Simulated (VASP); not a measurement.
# MoS2 in VASP: single point with PBEsol

Aim: the single point of MoS2 with PBEsol.

Program: VASP 6.6.1. These are calculated values, not measurements. Logs are shortened: lines on timing, memory, paths and dates and some standing lists are left out, and cuts for length are marked.

### 1 The cell of the first run

The cell holds a slab with vacuum, 3 atoms: a = 3.141 Å, b = 3.141 Å, c = 17.100 Å, α = 90.00°, β = 90.00°, γ = 120.00°.

### 2 Single point, PBEsol

Contents of INCAR:

```
SYSTEM = MoS2
PREC = Accurate ; ENCUT = 500
EDIFF = 1E-6 ; ISMEAR = -1
SIGMA = 0.05 ; LREAL = .FALSE.
LASPH = .TRUE. ; NELM = 120
ALGO = Normal ; ISIF = 2
LWAVE = .FALSE. ; LCHARG = .FALSE.
GGA = PS ; NBANDS = 20
GGA_COMPAT = .FALSE.
```

Contents of KPOINTS:

```
regular mesh
0
G
  10 10 2
  0 0 0
```

Contents of POSCAR:

```
MoS2
1.0
    3.1410919950      0.0000000000      0.0000000000
   -1.5705459975      2.7202654585      0.0000000000
    0.0000000000      0.0000000000     17.1003199295
Mo S
1 2
Direct
    0.0000000000      0.0000000000      0.0000000000
    0.3333333333      0.6666666667      0.0894930000
    0.3333333333      0.6666666667      0.9105070000
```

Potentials or basis: VASP PAW PBE potentials, release 64 (Mo_sv, S).

Started as:

```console
$ cat potpaw_PBE.64/Mo_sv/POTCAR potpaw_PBE.64/S/POTCAR > POTCAR
$ mpirun -np 1 vasp_std > vasp.out
```

OUTCAR:

```text
SYSTEM = MoS2
   PREC = Accurate
   ENCUT = 500
   EDIFF = 1E-6
   ISMEAR = -1
   LREAL = .FALSE.
   LASPH = .TRUE.
   NELM = 120
   ISIF = 2
   GGA = PS

 ion  position               nearest neighbor table
   1  0.000  0.000  0.000-   2 2.37   3 2.37   2 2.37   3 2.37   2 2.37   3 2.37
   2  0.333  0.667  0.089-   1 2.37   1 2.37   1 2.37
   3  0.333  0.667  0.911-   1 2.37   1 2.37   1 2.37

  LATTYP: Found a hexagonal cell.
 ALAT       =     3.1410919950
 C/A-ratio  =     5.4440684821

  Lattice vectors:

 A1 = (   3.1410919950,   0.0000000000,   0.0000000000)
 A2 = (  -1.5705459975,   2.7202654585,   0.0000000000)
 A3 = (   0.0000000000,   0.0000000000,  17.1003199295)

Analysis of symmetry for initial positions (statically):
=====================================================================
 Subroutine PRICEL returns:
 Original cell was already a primitive cell.

 Routine SETGRP: Setting up the symmetry group for a
 hexagonal supercell.

 Subroutine GETGRP returns: Found 12 space group operations
 (whereof 12 operations were pure point group operations)
 out of a pool of 24 trial point group operations.

The static configuration has the point symmetry D_3h.

Analysis of symmetry for dynamics (positions and initial velocities):
=====================================================================
 Subroutine PRICEL returns:
 Original cell was already a primitive cell.

 Routine SETGRP: Setting up the symmetry group for a
 hexagonal supercell.

 Subroutine GETGRP returns: Found 12 space group operations
 (whereof 12 operations were pure point group operations)
 out of a pool of 24 trial point group operations.

The dynamic configuration has the point symmetry D_3h.

 Subroutine INISYM returns: Found 12 space group operations
 (whereof 12 operations are pure point group operations),
 and found     1 'primitive' translations

----------------------------------------------------------------------------------------

                                     Primitive cell

  volume of cell :     146.1155

  direct lattice vectors                    reciprocal lattice vectors
     3.141091995  0.000000000  0.000000000     0.318360622  0.183805591  0.000000000
    -1.570545998  2.720265459  0.000000000     0.000000000  0.367611182  0.000000000
     0.000000000  0.000000000 17.100319929     0.000000000  0.000000000  0.058478438

  length of vectors
     3.141091995  3.141091991 17.100319929     0.367611181  0.367611182  0.058478438

  position of ions in fractional coordinates (direct lattice)
     0.000000000  0.000000000  0.000000000
     0.333333333  0.666666667  0.089493000
     0.333333333  0.666666667  0.910507000

  ion indices of the primitive-cell ions
   primitive index   ion index
                 1           1
                 2           2
                 3           3

----------------------------------------------------------------------------------------

 KPOINTS: regular mesh

Automatic generation of k-mesh.
 Grid dimensions read from file:
 generate k-points for:   10   10    2

 Generating k-lattice:

  Cartesian coordinates                     Fractional coordinates (reciprocal lattice)
     0.031836062  0.018380559  0.000000000     0.100000000  0.000000000  0.000000000
     0.000000000  0.036761118  0.000000000     0.000000000  0.100000000  0.000000000
     0.000000000  0.000000000  0.029239219     0.000000000  0.000000000  0.500000000

  Length of vectors
     0.036761118  0.036761118  0.029239219

  Shift w.r.t. Gamma in fractional coordinates (k-lattice)
     0.000000000  0.000000000  0.000000000

 Subroutine IBZKPT returns following result:
 ===========================================

 Found     28 irreducible k-points:

 Following reciprocal coordinates:
            Coordinates               Weight
  0.000000  0.000000  0.000000      1.000000
  0.100000 -0.000000  0.000000      6.000000
  0.200000 -0.000000  0.000000      6.000000
  0.300000  0.000000  0.000000      6.000000
  0.400000  0.000000  0.000000      6.000000
  0.500000 -0.000000  0.000000      3.000000
[... 16 lines left out ...]
  0.300000  0.100000  0.500000     12.000000
  0.400000  0.100000  0.500000     12.000000
 [... further k-points ...]
   k-points           NKPTS =     28   k-points in BZ     NKDIM =     28   number of bands    NBANDS=     20
   number of dos      NEDOS =    301   number of ions     NIONS =      3
   total plane-waves  NPLWV =  72576
   dimension x,y,z NGX =    24 NGY =   24 NGZ =  126
   dimension x,y,z NGXF=    48 NGYF=   48 NGZF=  252
   ions per type =               1   2
   NGX,Y,Z   is equivalent  to a cutoff of  12.70, 12.70, 12.25 a.u.
   NGXF,Y,Z  is equivalent  to a cutoff of  25.40, 25.40, 24.50 a.u.
 SYSTEM =  MoS2
   PREC   = accura    normal or accurate (medium, high low for compatibility)
   ISTART =      0    job   : 0-new  1-cont  2-samecut
   ICHARG =      2    charge: 1-file 2-atom 10-const
   ISPIN  =      1    spin polarized calculation?
   LNONCOLLINEAR =      F non collinear calculations
   LSORBIT =      F    spin-orbit coupling
   LASPH  =      T    aspherical Exc in radial PAW
   ENCUT  =  500.0 eV  36.75 Ry    6.06 a.u.   5.73  5.73 31.18*2*pi/ulx,y,z
   NELM   =    120;   NELMIN=  2; NELMDL= -5     # of ELM steps
   EDIFF  = 0.1E-05   stopping-criterion for ELM
   LREAL  =      F    real-space projection
   EDIFFG = 0.1E-04   stopping-criterion for IOM
   NSW    =      0    number of steps for IOM
   IBRION =     -1    ionic relax: 0-MD 1-quasi-New 2-CG
   NFREE  =      0    steps in history (QN), initial steepest desc. (CG)
   ISIF   =      2    stress and relaxation
   ISYM   =      2    0-nonsym 1-usesym 2-fastsym
   POTIM  = 0.5000    time-step for ionic-motion
   TEBEG  =    0.0;   TEEND  =   0.0 temperature during run
   PSTRESS=    0.0 pullay stress
   NELECT =      26.0000    total number of electrons
   NUPDOWN=      -1.0000    fix difference up-down
   EMIN   =  10.00;   EMAX   =-10.00  energy-range for DOS
   EFERMI =   0.00;   METHOD = LEGACY
   ISMEAR =    -1;   SIGMA  =   0.05  broadening in eV -4-tet -1-fermi 0-gaus
   EFERMI_NEDOS =   21; number of points for ismear=-14 and -15
   IALGO  =     38    algorithm
   IMIX   =      4    mixing-type and parameters
     AMIX     =   0.40;   BMIX     =  1.00
     AMIX_MAG =   1.60;   BMIX_MAG =  1.00
  volume/ion in A,a.u.               =      48.71       328.68
  Fermi-wavevector in a.u.,A,eV,Ry     =   0.920804  1.740067 11.536109  0.847880
  Thomas-Fermi vector in A             =   2.046150
   LORBIT       =      0    0 simple, 1 ext, 2 COOP (PROOUT), +10 PAW based schemes
   GGA     = PS    functional components
   LHFCALC =     F    Hartree Fock is set to
   AEXX    =    0.0000 exact exchange contribution
   IVDW    =     0    specifies the selected vdW correction
   LEPSILON=     F    determine dielectric tensor
   LRPA    =     F    only Hartree local field effects (RPA)
 non-spin polarized calculation
  energy-cutoff  :      500.00
  volume of cell :      146.12
 maximum number of plane-waves:      3744
 NGX is ok and might be reduce to    24

 number of electron      26.0000001 magnetization

 Free energy of the ion-electron system (eV)
  ---------------------------------------------------
  ext. energy  EPLUGINS =         0.00000000
  ---------------------------------------------------
  free energy    TOTEN  =       -23.40940275 eV

  energy without entropy =      -23.40940275  energy(sigma->0) =      -23.40940275

 E-fermi :  -0.3769     XC(G=0):  -4.5050

 val. band max:       -1.2839615968   @ k =   0.0000   0.0000   0.0000
 cond. band min:       0.5714023179   @ k =   0.3000   0.3000   0.5000
 fundamental gap:      1.8553639146
 Fermi energy:        -0.3768686578

 k-point     1 :       0.0000    0.0000    0.0000
  band No.  band energies     occupation
      1     -61.9972      2.00000
      2     -36.2190      2.00000
      3     -35.9612      2.00000
      4     -35.9612      2.00000
      5     -15.6222      2.00000
      6     -14.1577      2.00000
[... 12 lines left out ...]
     19       4.4925      0.00000
     20       4.9871      0.00000

 k-point     2 :       0.1000   -0.0000    0.0000
  band No.  band energies     occupation
      1     -61.9928      2.00000
      2     -36.2103      2.00000
      3     -36.0047      2.00000
      4     -35.9710      2.00000
      5     -15.4634      2.00000
      6     -14.0980      2.00000
[... 12 lines left out ...]
     19       4.6904      0.00000
     20       5.5743      0.00000

 k-point     3 :       0.2000   -0.0000    0.0000
  band No.  band energies     occupation
      1     -61.9813      2.00000
      2     -36.1876      2.00000
      3     -36.1169      2.00000
      4     -35.9965      2.00000
      5     -15.0235      2.00000
      6     -13.9330      2.00000
[... 12 lines left out ...]
     19       5.2556      0.00000
     20       6.2369      0.00000

 k-point     4 :       0.3000    0.0000    0.0000
  band No.  band energies     occupation
      1     -61.9670      2.00000
      2     -36.2531      2.00000
      3     -36.1595      2.00000
      4     -36.0278      2.00000
      5     -14.4144      2.00000
      6     -13.7082      2.00000
[... 12 lines left out ...]
     19       6.0482      0.00000
     20       6.8906      0.00000

 k-point     5 :       0.4000    0.0000    0.0000
  band No.  band energies     occupation
      1     -61.9555      2.00000
      2     -36.3612      2.00000
      3     -36.1366      2.00000
      4     -36.0530      2.00000
      5     -13.8406      2.00000
      6     -13.5047      2.00000
[... 12 lines left out ...]
     19       6.4803      0.00000
     20       6.7206      0.00000
[... 353 lines left out ...]
      6     -13.9852      2.00000
[... 12 lines left out ...]
     19       5.0019      0.00000
     20       6.2154      0.00000

 k-point    22 :       0.2000    0.1000    0.5000
  band No.  band energies     occupation
      1     -61.9720      2.00000
      2     -36.1959      2.00000
      3     -36.1692      2.00000
      4     -36.0278      2.00000
      5     -14.6358      2.00000
      6     -13.7870      2.00000
[... 12 lines left out ...]
     19       5.6800      0.00000
     20       6.8944      0.00000

 k-point    23 :       0.3000    0.1000    0.5000
  band No.  band energies     occupation
      1     -61.9590      2.00000
      2     -36.3100      2.00000
      3     -36.1437      2.00000
      4     -36.0640      2.00000
      5     -14.0325      2.00000
      6     -13.5641      2.00000
[... 12 lines left out ...]
     19       6.5390      0.00000
     20       6.8868      0.00000

 k-point    24 :       0.4000    0.1000    0.5000
  band No.  band energies     occupation
      1     -61.9510      2.00000
      2     -36.3795      2.00000
      3     -36.1278      2.00000
      4     -36.0863      2.00000
      5     -13.6025      2.00000
      6     -13.4101      2.00000
[... 12 lines left out ...]
     19       7.1957      0.00000
     20       7.4070      0.00000

 [... further k-points ...]

------------------------ aborting loop because EDIFF is reached ----------------------------------------

  FORCE on cell =-STRESS in cart. coord.  units (eV):
  Direction    XX          YY          ZZ          XY          YZ          ZX
  --------------------------------------------------------------------------------------
  -------------------------------------------------------------------------------------
  Total        0.5991705      0.5991705      1.6996636     -0.0000000      0.0000000      0.0000000
  in kB        6.5699915      6.5699915     18.6370588     -0.0000000      0.0000000      0.0000000
  external PRESSURE =      10.5923473 kB  Pullay stress =       0.0000000 kB

 VOLUME and BASIS-vectors are now :
 -----------------------------------------------------------------------------
  energy-cutoff  :      500.00
  volume of cell :      146.12
      direct lattice vectors                 reciprocal lattice vectors
     3.141091995  0.000000000  0.000000000     0.318360622  0.183805591  0.000000000
    -1.570545998  2.720265459  0.000000000     0.000000000  0.367611182  0.000000000
     0.000000000  0.000000000 17.100319929     0.000000000  0.000000000  0.058478438

 POSITION                                       TOTAL-FORCE (eV/Angst)
 -----------------------------------------------------------------------------------
      0.00000      0.00000      0.00000         0.000000     -0.000000      0.000000
     -0.00000      1.81351      1.53036        -0.000000      0.000000      0.562939
     -0.00000      1.81351     15.56996        -0.000000      0.000000     -0.562939
 -----------------------------------------------------------------------------------
    total drift:                                0.000000     -0.000000     -0.000000

  FREE ENERGIE OF THE ION-ELECTRON SYSTEM (eV)
  ---------------------------------------------------
  free  energy   TOTEN  =       -23.4094027499 eV

  energy  without entropy=      -23.4094027486  energy(sigma->0) =      -23.40940275
```

Wall time 98 s (1 thread of Intel Xeon 8481C, shared host); peak memory 0.28 GiB.

Results:

```
Free energy            : -23.4094 eV
Largest force          : 0.563 eV/Å
Band gap on the k mesh : 1.86 eV (least direct gap 2.04 eV)
```

Forces in eV/Å, atoms in the order of the input:
```
Mo   0.000  0.000  0.000
S    0.000  0.000  0.563
S    0.000  0.000 -0.563
```

Caveat: there is no dipole correction, which matters where the two faces differ; the PAW data sets were made with another functional, which shifts forces and pressure a little.
